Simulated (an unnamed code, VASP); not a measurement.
## NaCaI3 in VASP and in the unnamed code

```
Na Ca I
1.0
     6.18655    0.00000    0.00000
     0.00000    6.18655    0.00000
     0.00000    0.00000    6.18655
Na Ca I
1 1 3
Cartesian
  0.0000 0.0000 0.0000
  3.0933 3.0933 3.0933
  3.0933 3.0933 0.0000
  3.0933 0.0000 3.0933
  0.0000 3.0933 3.0933
```

Alike in both runs: task single point; functional r2SCAN; k mesh 4 × 4 × 4; no spin polarisation.

```csv
,VASP,unnamed code
version,VASP 6.6.1,unnamed code
potentials or method,"VASP PAW PBE potentials, release 64 (Na_pv, Ca_sv, I)","plane waves, PAW"
plane-wave cutoff (eV),520,500
occupations,"gaussian, width 0.01 eV",fixed
valence electrons in the cell,38,70
```

```csv
,VASP,unnamed code,unnamed code less VASP
gap on the k mesh at the Fermi level (eV),3.09,3.09,+0.001
pressure (GPa),-0.4,-0.5,-0.04
```

VASP's potentials were made for PBE, not for r2SCAN. VASP's potentials hold 38 valence electrons a cell and the unnamed code's 70, so a difference there can come from the potentials and not from the codes.

Neither program's run includes spin-orbit coupling.

Cost of the runs:

|  | VASP | unnamed code |
| --- | --- | --- |
| wall time | not given | 5.8 s |
| run on | 1 core | 2 threads |
| processor | Intel Xeon 6975P-C (Granite Rapids) | Arm Neoverse V2 |
| launch command | `mpirun -np 1 vasp_std > vasp.out` | `dft run input.yaml --threads 2 --pin off --max-ram 3686MiB --backend cpu --events-out ev --progress --plain --runs-dir out` |

Each time is that of a single run on a host shared with other jobs, which can slow it. A run may also have computed things that aren't shown. The unnamed code was a development build. These times show the scale of the cost.
